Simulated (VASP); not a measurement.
MoS2, a slab with vacuum:

```
Mo S
1.0
     3.18387    0.00000    0.00000
    -1.59194    2.75731    0.00000
     0.00000    0.00000   30.57252
Mo S
1 2
Direct
  0.33333 0.66667 0.29438
  0.66667 0.33333 0.34516
  0.66667 0.33333 0.24360
```

Base run:

| Property | Result |
| --- | --- |
| Program | VASP 6.6.1 |
| Functional | r2SCAN |
| Potentials or basis | VASP PAW PBE potentials, release 64 (Mo_sv, S) |
| Cutoff | 520 eV |
| k mesh | 12 × 12 × 1 |
| Occupations | gaussian, width 0.01 eV |
| Spin | no spin polarisation |

Its results: band gap on the k mesh 1.69 eV (least direct gap 1.77 eV).

**Question.** The run is repeated on the same cell with these changes: functional from r2SCAN to PBE; occupations from gaussian, width 0.01 eV to fermi-dirac, width 0.02 eV. What comes out?

**Answer.** Band gap on the k mesh 1.61 eV (least direct gap 1.66 eV).

A k mesh can miss the band edges.

Wall times with 3 atoms in the input: PBE single point, 2.7 min; r2SCAN single point, 15 min. They ran on one MPI rank of AMD EPYC 7R43 (Zen 3). Launch command: `mpirun -np 1 vasp_std > vasp.out`. This isn't a like-for-like benchmark. The hosts were shared with other jobs, which can slow a run.
